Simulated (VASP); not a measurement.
A run of VASP 6.6.1 is set up as follows.

POSCAR

```
ScSi2
1.0
    3.8134326460      0.0000000000      0.0000000000
   -1.9067163230      3.3025295470      0.0000000000
    0.0000000000      0.0000000000      3.2420045485
Sc Si
1 2
Direct
    0.0000000000      0.0000000000      0.0000000000
    0.6666666667      0.3333333333      0.5000000000
    0.3333333333      0.6666666667      0.5000000000
```

The input INCAR.step1:

```
ALGO = Normal ; EDIFF = 1E-4
ENCUT = 520 ; GGA = PE
ISMEAR = -1 ; LASPH = T
LCHARG = F ; LREAL = F
LWAVE = T ; NBANDS = 16
NELM = 80 ; PREC = Accurate
SIGMA = 0.05
```

The input INCAR.step2:

```
ALGO = Normal ; EDIFF = 1E-7
ENCUT = 520 ; ISIF = 2
ISMEAR = -1 ; ISTART = 1
LASPH = T ; LCHARG = F
LMIXTAU = T ; LREAL = F
LWAVE = F ; METAGGA = R2SCAN
NBANDS = 16 ; NELM = 80
PREC = Accurate ; SIGMA = 0.05
```

Contents of KPOINTS:

```
k-points
0
Gamma
  8 8 7
```

Potentials or basis: VASP PAW PBE potentials, release 64 (Sc_sv, Si).

Run with:

```bash
$ cat potpaw_PBE.64/Sc_sv/POTCAR potpaw_PBE.64/Si/POTCAR > POTCAR
$ cp INCAR.step1 INCAR
$ mpirun -np 1 vasp_std > vasp.out
$ cp INCAR.step2 INCAR
$ mpirun -np 1 vasp_std > vasp.out
```

Question: What does it give for the pressure?

Answer: 30.5 GPa.

Question: Estimate the band gap on the k mesh.

Answer: Zero (an odd number of electrons rules out a gap without spin polarisation).

Stress tensor (GPa, compression positive):
```
30.34  0.00  0.00
 0.00 30.34  0.00
 0.00  0.00 30.74
```

Caveat: the cell stands under pressure; the PAW data sets were made with another functional, which shifts forces and pressure a little; an odd number of electrons without spin polarisation forces a metal; a magnetic or distorted state may lie lower.

A run of the r2SCAN single point behind this (3 atoms in its input) needed 36 s on one MPI rank of Intel Xeon 6975P-C (Granite Rapids). The host was shared with other jobs, which can slow a run.
